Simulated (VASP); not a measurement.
# Ho2O (P4/mmm) in VASP: relaxation of cell and atoms with PBE

Aim: the relaxation of cell and atoms of Ho2O with PBE.

Everything below comes from runs of VASP 6.6.1. Logs are shortened: lines on timing, memory, paths and dates and some standing lists are left out, and cuts for length are marked.

## Step 1: The cell of the first run

The structure is tetragonal, space group P4/mmm (No. 123). Conventional cell: a = 3.347 Å, b = 3.347 Å, c = 5.115 Å, α = 90.00°, β = 90.00°, γ = 90.00°. Ho (site symmetry 4/mmm) has 4 O at 2.37 Å within 3.1 Å. Ho (site symmetry 4/mmm) has 2 O at 2.56 Å and 12 Ho at 3.35 to 3.48 Å within 3.5 Å. O (site symmetry 4/mmm) has 6 Ho at 2.37 to 2.56 Å within 3.1 Å.

The cell was generated, and may not be a known phase.

## Step 2: Relaxation of cell and atoms, PBE

Input file INCAR:

```
PREC = Accurate
ENCUT = 600
EDIFF = 1E-7
ISMEAR = 0
SIGMA = 0.1
LREAL = F
LASPH = T
NELM = 200
ALGO = Normal
ISIF = 3
LWAVE = F
LCHARG = F
GGA = PE
IBRION = 2
NSW = 100
EDIFFG = -0.01
GGA_COMPAT = F
NELMIN = 4
LMAXMIX = 6
```

Input file KPOINTS:

```
regular mesh
0
Gamma
  10 10 8
```

Input file POSCAR:

```
Ho2O
1.0
    3.3471285482      0.0000000000      0.0000000000
    0.0000000000      3.3471285482      0.0000000000
    0.0000000000      0.0000000000      5.1146780556
Ho O
2 1
Direct
    0.5000000000      0.5000000000      0.0000000000
    0.0000000000      0.0000000000      0.5000000000
    0.0000000000      0.0000000000      0.0000000000
```

Potentials or basis: VASP PAW PBE potentials, release 64 (Ho_3, O), 4f in core.

On the command line:

```
$ cat potpaw_PBE.64/Ho_3/POTCAR potpaw_PBE.64/O/POTCAR > POTCAR
$ mpirun -np 1 vasp_std > vasp.out
```

OUTCAR:

```text
PREC = Accurate
   ENCUT = 600
   EDIFF = 1E-7
   ISMEAR = 0
   LREAL = F
   LASPH = T
   NELM = 200
   ISIF = 3
   GGA = PE
   IBRION = 2
   NSW = 100
   EDIFFG = -0.01
   NELMIN = 4

 ion  position               nearest neighbor table
   1  0.500  0.500  0.000-   3 2.37   3 2.37   3 2.37   3 2.37   2 3.48   2 3.48   2 3.48   2 3.48
                             2 3.48   2 3.48   2 3.48   2 3.48
   2  0.000  0.000  0.500-   3 2.56   3 2.56   1 3.48   1 3.48   1 3.48   1 3.48   1 3.48   1 3.48
                             1 3.48   1 3.48
   3  0.000  0.000  0.000-   1 2.37   1 2.37   1 2.37   1 2.37   2 2.56   2 2.56

  LATTYP: Found a simple tetragonal cell.
 ALAT       =     3.3471285482
 C/A-ratio  =     1.5280793617

  Lattice vectors:

 A1 = (   3.3471285482,   0.0000000000,   0.0000000000)
 A2 = (   0.0000000000,   3.3471285482,   0.0000000000)
 A3 = (   0.0000000000,   0.0000000000,   5.1146780556)

Analysis of symmetry for initial positions (statically):
=====================================================================
 Subroutine PRICEL returns:
 Original cell was already a primitive cell.

 Routine SETGRP: Setting up the symmetry group for a
 simple tetragonal supercell.

 Subroutine GETGRP returns: Found 16 space group operations
 (whereof 16 operations were pure point group operations)
 out of a pool of 16 trial point group operations.

The static configuration has the point symmetry D_4h.

Analysis of symmetry for dynamics (positions and initial velocities):
=====================================================================
 Subroutine PRICEL returns:
 Original cell was already a primitive cell.

 Routine SETGRP: Setting up the symmetry group for a
 simple tetragonal supercell.

 Subroutine GETGRP returns: Found 16 space group operations
 (whereof 16 operations were pure point group operations)
 out of a pool of 16 trial point group operations.

The dynamic configuration has the point symmetry D_4h.

 Subroutine INISYM returns: Found 16 space group operations
 (whereof 16 operations are pure point group operations),
 and found     1 'primitive' translations

----------------------------------------------------------------------------------------

                                     Primitive cell

  volume of cell :      57.3011

  direct lattice vectors                    reciprocal lattice vectors
     3.347128548  0.000000000  0.000000000     0.298763548  0.000000000  0.000000000
     0.000000000  3.347128548  0.000000000     0.000000000  0.298763548  0.000000000
     0.000000000  0.000000000  5.114678056     0.000000000  0.000000000  0.195515727

  length of vectors
     3.347128548  3.347128548  5.114678056     0.298763548  0.298763548  0.195515727

  position of ions in fractional coordinates (direct lattice)
     0.500000000  0.500000000  0.000000000
     0.000000000  0.000000000  0.500000000
     0.000000000  0.000000000  0.000000000

  ion indices of the primitive-cell ions
   primitive index   ion index
                 1           1
                 2           2
                 3           3

----------------------------------------------------------------------------------------

 KPOINTS: regular mesh

Automatic generation of k-mesh.
 Grid dimensions read from file:
 generate k-points for:   10   10    8

 Generating k-lattice:

  Cartesian coordinates                     Fractional coordinates (reciprocal lattice)
     0.029876355  0.000000000  0.000000000     0.100000000  0.000000000  0.000000000
     0.000000000  0.029876355  0.000000000     0.000000000  0.100000000  0.000000000
     0.000000000  0.000000000  0.024439466     0.000000000  0.000000000  0.125000000

  Length of vectors
     0.029876355  0.029876355  0.024439466

  Shift w.r.t. Gamma in fractional coordinates (k-lattice)
     0.000000000  0.000000000  0.000000000

 Subroutine IBZKPT returns following result:
 ===========================================

 Found    105 irreducible k-points:

 Following reciprocal coordinates:
            Coordinates               Weight
  0.000000  0.000000  0.000000      1.000000
  0.100000  0.000000  0.000000      4.000000
  0.200000  0.000000  0.000000      4.000000
  0.300000  0.000000  0.000000      4.000000
  0.400000  0.000000  0.000000      4.000000
  0.500000  0.000000  0.000000      2.000000
[... 16 lines left out ...]
  0.100000  0.000000  0.125000      8.000000
  0.200000  0.000000  0.125000      8.000000
 [... further k-points ...]
   k-points           NKPTS =    105   k-points in BZ     NKDIM =    105   number of bands    NBANDS=     16
   number of dos      NEDOS =    301   number of ions     NIONS =      3
   total plane-waves  NPLWV =  32928
   dimension x,y,z NGX =    28 NGY =   28 NGZ =   42
   dimension x,y,z NGXF=    56 NGYF=   56 NGZF=   84
   ions per type =               2   1
   NGX,Y,Z   is equivalent  to a cutoff of  13.91, 13.91, 13.65 a.u.
   NGXF,Y,Z  is equivalent  to a cutoff of  27.81, 27.81, 27.30 a.u.
 SYSTEM =  unknown system
   PREC   = accura    normal or accurate (medium, high low for compatibility)
   ISTART =      0    job   : 0-new  1-cont  2-samecut
   ICHARG =      2    charge: 1-file 2-atom 10-const
   ISPIN  =      1    spin polarized calculation?
   LNONCOLLINEAR =      F non collinear calculations
   LSORBIT =      F    spin-orbit coupling
   LASPH  =      T    aspherical Exc in radial PAW
   ENCUT  =  600.0 eV  44.10 Ry    6.64 a.u.   6.69  6.69 10.22*2*pi/ulx,y,z
   NELM   =    200;   NELMIN=  4; NELMDL= -5     # of ELM steps
   EDIFF  = 0.1E-06   stopping-criterion for ELM
   LREAL  =      F    real-space projection
   EDIFFG = -.1E-01   stopping-criterion for IOM
   NSW    =    100    number of steps for IOM
   IBRION =      2    ionic relax: 0-MD 1-quasi-New 2-CG
   NFREE  =      1    steps in history (QN), initial steepest desc. (CG)
   ISIF   =      3    stress and relaxation
   ISYM   =      2    0-nonsym 1-usesym 2-fastsym
   POTIM  = 0.5000    time-step for ionic-motion
   TEBEG  =    0.0;   TEEND  =   0.0 temperature during run
   PSTRESS=    0.0 pullay stress
   NELECT =      24.0000    total number of electrons
   NUPDOWN=      -1.0000    fix difference up-down
   EMIN   =  10.00;   EMAX   =-10.00  energy-range for DOS
   EFERMI =   0.00;   METHOD = LEGACY
   ISMEAR =     0;   SIGMA  =   0.10  broadening in eV -4-tet -1-fermi 0-gaus
   EFERMI_NEDOS =   21; number of points for ismear=-14 and -15
   IALGO  =     38    algorithm
   IMIX   =      4    mixing-type and parameters
     AMIX     =   0.40;   BMIX     =  1.00
     AMIX_MAG =   1.60;   BMIX_MAG =  1.00
  volume/ion in A,a.u.               =      19.10       128.90
  Fermi-wavevector in a.u.,A,eV,Ry     =   1.224872  2.314673 20.412993  1.500313
  Thomas-Fermi vector in A             =   2.359931
   LORBIT       =      0    0 simple, 1 ext, 2 COOP (PROOUT), +10 PAW based schemes
   GGA     = PE    functional components
   LHFCALC =     F    Hartree Fock is set to
   AEXX    =    0.0000 exact exchange contribution
   IVDW    =     0    specifies the selected vdW correction
   LEPSILON=     F    determine dielectric tensor
   LRPA    =     F    only Hartree local field effects (RPA)
 conjugate gradient relaxation of ions
 non-spin polarized calculation
 Gauss-broadening in eV      SIGMA  =   0.10
  energy-cutoff  :      600.00
  volume of cell :       57.30
 maximum number of plane-waves:      1942
 NGX is ok and might be reduce to    28
   NGX = 13   NGY = 13   NGZ = 21

--------------------------------------- Ionic step        1  -------------------------------------------

 number of electron      24.0000000 magnetization

 Free energy of the ion-electron system (eV)
  ---------------------------------------------------
  ext. energy  EPLUGINS =         0.00000000
  ---------------------------------------------------
  free energy    TOTEN  =       -19.44361783 eV

  energy without entropy =      -19.42974283  energy(sigma->0) =      -19.43668033

------------------------ aborting loop because EDIFF is reached ----------------------------------------

  FORCE on cell =-STRESS in cart. coord.  units (eV):
  Direction    XX          YY          ZZ          XY          YZ          ZX
  --------------------------------------------------------------------------------------
  -------------------------------------------------------------------------------------
  Total        0.4005329      0.4005329     -0.0905756      0.0000000     -0.0000000      0.0000000
  in kB       11.1991666     11.1991666     -2.5325548      0.0000000     -0.0000000      0.0000000
  external PRESSURE =       6.6219261 kB  Pullay stress =       0.0000000 kB
[... 92 lines left out ...]
  FREE ENERGIE OF THE ION-ELECTRON SYSTEM (eV)
  ---------------------------------------------------
  free  energy   TOTEN  =       -19.4459213320 eV

  energy  without entropy=      -19.4314483206  energy(sigma->0) =      -19.43868483

[... ionic steps 4 to 20 ...]

--------------------------------------- Ionic step       21  -------------------------------------------

 number of electron      24.0000003 magnetization

------------------------ aborting loop because EDIFF is reached ----------------------------------------
[... 69 lines left out ...]
--------------------------------------- Ionic step       23  -------------------------------------------

 number of electron      24.0000002 magnetization

 Free energy of the ion-electron system (eV)
  ---------------------------------------------------
  ext. energy  EPLUGINS =         0.00000000
  ---------------------------------------------------
  free energy    TOTEN  =       -19.49780815 eV

  energy without entropy =      -19.48345688  energy(sigma->0) =      -19.49063251

 E-fermi :   4.6094     XC(G=0): -10.8676

 val. band max:        4.6045853316   @ k =   0.4000   0.2000   0.1250
 cond. band min:       4.6170829701   @ k =   0.2000   0.2000   0.3750
 fundamental gap:      0.0124976384
 Fermi energy:         4.6094401229

 k-point     1 :       0.0000    0.0000    0.0000
  band No.  band energies     occupation
      1     -19.8274      2.00000
      2     -19.5452      2.00000
      3     -19.5452      2.00000
      4     -18.9804      2.00000
      5     -18.8266      2.00000
      6     -18.8266      2.00000
[... 433 lines left out ...]
      3     -19.5032      2.00000
      4     -19.1239      2.00000
      5     -18.9413      2.00000
      6     -18.8377      2.00000
[... 8 lines left out ...]
     15       6.9322      0.00000
     16       7.3170      0.00000

 [... further k-points ...]

------------------------ aborting loop because EDIFF is reached ----------------------------------------

  FORCE on cell =-STRESS in cart. coord.  units (eV):
  Direction    XX          YY          ZZ          XY          YZ          ZX
  --------------------------------------------------------------------------------------
  -------------------------------------------------------------------------------------
  Total       -0.0259342     -0.0259342      0.0159280      0.0000000     -0.0000000      0.0000000
  in kB       -0.7229919     -0.7229919      0.4440377      0.0000000     -0.0000000      0.0000000
  external PRESSURE =      -0.3339820 kB  Pullay stress =       0.0000000 kB
[... 18 lines left out ...]
  FREE ENERGIE OF THE ION-ELECTRON SYSTEM (eV)
  ---------------------------------------------------
  free  energy   TOTEN  =       -19.4978081476 eV

  energy  without entropy=      -19.4834568807  energy(sigma->0) =      -19.49063251

 reached required accuracy - stopping structural energy minimisation
```

Wall time 11 min (1 thread of Intel Xeon 6975P-C (Granite Rapids), shared host); peak memory 0.26 GiB.

What came out:

| Item | Value |
| --- | --- |
| Free energy | -19.4978 eV |
| Relaxed volume | 19.16 Å³/atom |
| Relaxed cell | a = 3.515 Å, b = 3.515 Å, c = 4.652 Å, α = 90.00°, β = 90.00°, γ = 90.00° |
| Space group after relaxing (to 0.1 Å) | P4/mmm (No. 123) |
| Energy gained by relaxing | 18.1 meV/atom |
| Ionic steps | 23 |
| Pressure after relaxing | 0.0 GPa |
| Band gap on the k mesh | zero (bands 12 and 13 overlap by 1.88 eV) |

Stress tensor (GPa, compression positive):
```
-0.07  0.00  0.00
 0.00 -0.07  0.00
 0.00  0.00  0.04
```

Step by step:
```
step  energy change (eV)  largest force (eV/Å)  pressure (GPa)  volume (Å³)
   1              0.0000                0.0000            0.66        57.30
   2             -0.0023                0.0000           -0.53        57.96
   3             -0.0023                0.0000           -0.42        57.89
   4             -0.0044                0.0000           -0.38        57.75
   5             -0.0119                0.0000           -0.14        57.32
   6             -0.0352                0.0000            1.11        56.39
   7              0.1038                0.0000            8.36        54.23
   8             -0.0380                0.0000            1.47        56.22
   9             -0.0357                0.0000            3.24        55.53
  10             -0.0405                0.0000            2.10        55.95
  11             -0.0405                0.0000            2.34        55.85
  12             -0.0408                0.0000            2.36        55.85
  13             -0.0415                0.0000            2.48        55.84
  14             -0.0413                0.0000            2.73        55.83
  15             -0.0417                0.0000            2.58        55.84
  16             -0.0426                0.0000            2.45        55.89
  17             -0.0450                0.0000            2.18        56.06
  18             -0.0490                0.0000            1.65        56.40
  19             -0.0536                0.0000            0.56        57.08
  20             -0.0542                0.0000            0.04        57.42
  21             -0.0542                0.0000            0.03        57.45
  22             -0.0542                0.0000           -0.05        57.48
  23             -0.0542                0.0000           -0.03        57.47
```

Final structure:
```
CELL_PARAMETERS angstrom
3.51491 0.00000 0.00000
0.00000 3.51491 0.00000
0.00000 0.00000 4.65181
ATOMIC_POSITIONS crystal
Ho 0.50000 0.50000 0.00000
Ho 0.00000 0.00000 0.50000
O 0.00000 0.00000 0.00000
```

Caveat: spin-orbit coupling is left out, which moves the levels of the heavy elements; the 4f electrons are frozen in the core, so they carry no moment and show no levels; the run has no spin polarisation.
